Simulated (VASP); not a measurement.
Here is a VASP 6.6.1 calculation.

INCAR

```
SYSTEM = Si41H16Cl4
  ALGO = Normal
  EDIFF = 1E-6
  ENCUT = 520
  GGA = PE
  ISIF = 2
  ISMEAR = -1
  LASPH = .TRUE.
  LCHARG = .TRUE.
  LELF = .TRUE.
  LREAL = Auto
  LVHAR = .TRUE.
  LWAVE = .FALSE.
  NBANDS = 140
  NELM = 100
  PREC = Accurate
  SIGMA = 0.02
```

File KPOINTS:

```
k-points
0
G
  1 1 1
  0 0 0
```

Contents of POSCAR:

```
Si41H16Cl4
1.0
    7.6791800000      0.0000000000      0.0000000000
    0.0000000000     15.3583590000      0.0000000000
    0.0000000000      0.0000000000     21.2555000000
H Si Cl
16 41 4
Direct
    0.4093926695      0.0000000000      0.0470466468
    0.0906086327      0.0000000000      0.0470466468
    0.9093939718      0.0000000000      0.0470466468
    0.5906099349      0.0000000000      0.0470466468
    0.4093926695      0.2500006674      0.0470466468
    0.0906086327      0.2500006674      0.0470466468
    0.9093939718      0.2500006674      0.0470466468
    0.5906099349      0.2500006674      0.0470466468
    0.4093926695      0.5000013348      0.0470466468
    0.0906086327      0.5000013348      0.0470466468
    0.9093939718      0.5000013348      0.0470466468
    0.5906099349      0.5000013348      0.0470466468
    0.4093926695      0.7500020022      0.0470466468
    0.0906086327      0.7500020022      0.0470466468
    0.9093939718      0.7500020022      0.0470466468
    0.5906099349      0.7500020022      0.0470466468
    0.2500006511      0.0000000000      0.0877655195
    0.7500019533      0.0000000000      0.0877655195
    0.2500006511      0.2500006674      0.0877655195
    0.7500019533      0.2500006674      0.0877655195
    0.2500006511      0.5000013348      0.0877655195
    0.7500019533      0.5000013348      0.0877655195
    0.2500006511      0.7500020022      0.0877655195
    0.7500019533      0.7500020022      0.0877655195
    0.2674504309      0.1112163090      0.1533109078
    0.7632585771      0.1251175337      0.1510997154
    0.2772431431      0.3793699574      0.1396626755
    0.7320182624      0.3788751129      0.1546235092
    0.2471748286      0.6184645117      0.1578226812
    0.7740019117      0.6229636903      0.1471666157
    0.2686614977      0.8772486696      0.1563313025
    0.7389851521      0.8807907147      0.1579497071
    0.0009766668     -0.0007552890      0.1836936322
    0.5104451257      0.1197002883      0.2150690410
    0.0159001352      0.4043465842      0.1978781962
    0.4872916119      0.3811019133      0.2218625767
    0.0138816905      0.7173943518      0.1895509398
    0.5271656609      0.6378025152      0.2058243749
    0.0046880005      0.8524348207      0.2155959634
    0.5037386804      0.8784206698      0.2275411070
   -0.0081519121     -0.0382918514      0.3010420832
    0.5036605471      0.0010482891      0.2899955306
    0.0259793363      0.2267559965      0.1808849474
    0.5902322904      0.2522079345      0.2657618028
   -0.0433509828      0.5653598799      0.2216085249
    0.5332991283      0.5276019398      0.2758627179
   -0.0102484901      0.7848104085      0.3197148973
    0.4798428999      0.7568582034      0.2776128531
    0.2354157605      0.0132696468      0.3495659947
    0.7476058642      0.0313640279      0.3448472160
    0.1209243695      0.1351772022      0.2825339324
    0.7964261809      0.1134626427      0.2591376350
    0.2415492279      0.5544016779      0.2716567477
    0.8048776041      0.5840011944      0.3207122862
    0.2190598475      0.7051664830      0.2707252241
    0.7562005318      0.7180519742      0.2852250006
   -0.1012998784      0.2683034040      0.2967043824
   -0.1633898411      0.4012993836      0.3110159723
    0.4080904472      0.1912183457      0.3379172449
    0.1980810451      0.3628838211      0.2839594458
   -0.0737318307      0.2297185526      0.3792712474
```

Potentials or basis: VASP PAW PBE potentials, release 64 (H, Si, Cl).

Command:

```bash
$ cat potpaw_PBE.64/H/POTCAR potpaw_PBE.64/Si/POTCAR potpaw_PBE.64/Cl/POTCAR > POTCAR
$ mpirun -np 1 vasp_gam > vasp.out
```

Task: Predict the largest force.

Result: 5.833 eV/Å.

Forces in eV/Å, atoms in the order of the input:
```
H   -0.269 -0.021 -0.242
H    0.815  0.055  0.137
H   -0.827 -0.145  0.046
H    0.334  0.155 -0.168
H   -0.415 -0.329 -0.116
H    0.837 -0.021  0.031
H   -0.909  0.019 -0.066
H    0.450 -0.096 -0.008
H   -0.863  0.402 -0.221
H    0.923 -0.088  0.077
H   -0.915 -0.193  0.072
H    0.880 -0.029 -0.095
H   -0.597 -0.090 -0.108
H    0.868  0.006  0.075
H   -0.841  0.273 -0.061
H    0.589 -0.106 -0.046
Si   0.094 -1.358 -0.441
Si   0.295  0.025  0.265
Si   0.013 -0.896  0.108
Si   0.192  0.689  0.402
Si   0.224  1.370 -1.449
Si  -0.343 -0.253 -0.856
Si   0.058  0.068  0.870
Si   0.151  0.673  0.354
Si  -1.138  2.233  1.117
Si  -0.647 -0.200 -0.643
Si  -0.445 -0.991  1.646
Si   1.000 -0.728 -0.441
Si   0.646  0.240 -0.103
Si  -0.921  0.056 -0.479
Si  -0.380 -0.258 -0.360
Si   0.527 -0.838 -0.413
Si  -0.115  1.091  0.138
Si  -0.438 -0.119 -0.929
Si  -0.046 -0.113 -0.088
Si   0.655  1.172 -0.297
Si  -0.051 -2.080 -0.044
Si  -0.496  0.420 -0.490
Si  -0.097  1.775  0.244
Si   0.019  1.598 -1.704
Si  -0.091 -0.344 -0.395
Si  -1.421  0.497 -0.682
Si  -0.491 -0.054  0.732
Si  -0.764 -1.063  0.531
Si   0.339 -0.719  1.135
Si   0.412 -1.305  0.675
Si   1.263  1.384  0.598
Si   1.082 -0.800  0.593
Si   0.456  0.652 -0.229
Si   0.462 -0.173  1.256
Si   0.390 -1.550 -1.037
Si   1.937 -0.536  0.205
Si  -0.152  0.562 -0.798
Si  -0.156 -1.087  0.057
Si  -1.297 -0.099  0.749
Si  -0.754 -0.168 -0.969
Si  -0.811  1.218 -5.646
Cl  -0.840  0.054  0.862
Cl   1.045  1.353  0.744
Cl  -0.202  0.136  0.656
Cl   0.778 -1.325  5.250
```

Caveat: the k points lie up to 0.82 Å⁻¹ apart, too coarse for converged energies, forces and pressures; there is no dipole correction, which matters where the two faces differ.

A run of the PBE single point behind this (61 atoms in its input) took 22 min on one MPI rank of Intel Xeon Platinum 8375C (Ice Lake). The host was shared with other jobs.
